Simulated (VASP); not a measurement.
**ZnPtC6N6: relaxation of cell and atoms with PBE**

ZnPtC6N6:

```
CELL_PARAMETERS angstrom
0.00000 5.37366 5.37366
5.37366 0.00000 5.37366
5.37366 5.37366 0.00000
ATOMIC_POSITIONS crystal
Zn 0.00000 0.00000 0.00000
Pt 0.50000 0.50000 0.50000
C 0.79345 0.20655 0.20655
C 0.20655 0.79345 0.20655
C 0.20655 0.20655 0.79345
C 0.20655 0.79345 0.79345
C 0.79345 0.20655 0.79345
C 0.79345 0.79345 0.20655
N 0.68485 0.31515 0.31515
N 0.31515 0.68485 0.31515
N 0.31515 0.31515 0.68485
N 0.31515 0.68485 0.68485
N 0.68485 0.31515 0.68485
N 0.68485 0.68485 0.31515
```

```yaml
Program: VASP 6.6.1
Task: relaxation of cell and atoms
Functional: PBE
Potentials_or_basis: VASP PAW PBE potentials, release 64 (Zn, Pt, C, N)
Cutoff: 600 eV
k_mesh: 4 × 4 × 4
Occupations: gaussian, width 0.02 eV
Spin: no spin polarisation
Dipole_correction: no
Further_INCAR_settings: ALGO = Normal; EDIFF = 1e-07; IBRION = 2; EDIFFG = -0.01; NSW = 100; ISIF = 3
```

The energy gained by relaxing is 0.2 meV/atom and the ionic steps are 6. The pressure after relaxing is 0.0 GPa. The largest force after relaxing is 0.008 eV/Å and the band gap on the k mesh is 2.77 eV (least direct gap 2.91 eV).

Forces on the atoms (eV/Å):
```
Zn   0.000  0.000  0.000
Pt   0.000  0.000  0.000
C   -0.002  0.000  0.000
C    0.000 -0.002  0.000
C    0.000  0.000 -0.002
C    0.002  0.000  0.000
C    0.000  0.002  0.000
C    0.000  0.000  0.002
N    0.008  0.000  0.000
N    0.000  0.008  0.000
N    0.000  0.000  0.008
N   -0.008  0.000  0.000
N    0.000 -0.008  0.000
N    0.000  0.000 -0.008
```

The path:
```tsv
step	energy change (eV)	largest force (eV/Å)	pressure (GPa)	volume (Å³)
1	0.0000	0.3887	0.32	310.34
2	0.3863	3.7352	-3.61	312.34
3	-0.0034	0.0177	-0.05	310.51
4	-0.0034	0.0125	-0.04	310.50
5	-0.0034	0.0198	-0.03	310.50
6	-0.0034	0.0080	0.02	310.32
```

Final structure:
```
Zn Pt C N
1.0
     0.00000    5.37353    5.37353
     5.37353    0.00000    5.37353
     5.37353    5.37353    0.00000
Zn Pt C N
1 1 6 6
Direct
  0.00000 0.00000 0.00000
  0.50000 0.50000 0.50000
  0.79354 0.20646 0.20646
  0.20646 0.79354 0.20646
  0.20646 0.20646 0.79354
  0.20646 0.79354 0.79354
  0.79354 0.20646 0.79354
  0.79354 0.79354 0.20646
  0.68466 0.31534 0.31534
  0.31534 0.68466 0.31534
  0.31534 0.31534 0.68466
  0.31534 0.68466 0.68466
  0.68466 0.31534 0.68466
  0.68466 0.68466 0.31534
```

Levels at points of the mesh, in eV from the valence-band top:
| k point | band 34 | band 35 | band 36 | band 37 | band 38 | band 39 | band 40 | band 41 | band 42 | band 43 |
| --- | --- | --- | --- | --- | --- | --- | --- | --- | --- | --- |
| (0.00, 0.00, 0.00) | -1.58 | -1.58 | -1.58 | -0.48 | -0.48 | 3.14 | 3.14 | 5.19 | 5.19 | 5.19 |
| (0.50, 0.00, 0.00) | -1.38 | -1.38 | -1.29 | 0.00 | 0.00 | 2.91 | 2.91 | 4.64 | 4.92 | 4.92 |
| (0.50, 0.50, 0.00) | -1.58 | -1.27 | -1.27 | -0.47 | -0.24 | 2.77 | 3.15 | 5.18 | 5.19 | 5.49 |

It took 16 min on 1 thread of Intel Xeon 8481C (shared host), peak memory 0.71 GiB.

Caveat: spin-orbit coupling is left out, which moves the levels of the heavy elements. A k mesh can miss the band edges.
